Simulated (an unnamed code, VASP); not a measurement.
## One calculation of Ti, two programs

```
Ti
1.0
     2.95000    0.00000    0.00000
    -1.47500    2.55477    0.00000
     0.00000    0.00000    4.87344
Ti
2
Direct
  0.33333 0.66667 0.25000
  0.66667 0.33333 0.75000
```

Change from the starting cell: strain +0.000 along x and y, +0.040 along z, atoms carried along.

Alike in both runs: task single point; functional PBEsol; k mesh 18 × 18 × 10; occupations gaussian, width 0.15 eV; no spin polarisation.

```csv
,VASP,unnamed code
version,VASP 6.6.1,unnamed code
potentials or method,"VASP PAW PBE potentials, release 64 (Ti_sv)","scalar-relativistic, plane waves, PAW"
plane-wave cutoff (eV),520,420
valence electrons in the cell,24,24
```

The unnamed code gave:

| Quantity | Value |
| --- | --- |
| gap on the k mesh at the Fermi level (eV) | none |
| pressure (GPa) | -9.4 |
| traceless stress, the component that is largest in VASP (GPa) | -2.84 |

Question: Which values does VASP return?

Answer: gap on the k mesh at the Fermi level (eV): none; pressure (GPa): -9.6; traceless stress, the component that is largest in VASP (GPa): -2.81.

VASP's potentials were made for PBE, not for PBEsol. A gap of «none» marks a metal or a gap that the smearing closes. The functional is the same, so the differences come from potentials, cutoffs and numerics.

Run times:

|  | VASP | unnamed code |
| --- | --- | --- |
| wall time | not given | 14 s |
| run on | 1 core | 1 thread |
| processor | AMD EPYC 9R45 (Zen 5) | Intel Xeon at 2.5 GHz (Skylake/Cascade Lake) |
| launch command | `mpirun -np 1 vasp_std > vasp.out` | `dft run input.yaml --threads 1 --pin off --max-ram 2560MiB --backend cpu --events-out ev --progress --plain --runs-dir out` |

Each time is that of a single run on a shared host, so it is rough. A time includes anything else that the run computed. The unnamed code was a development build.
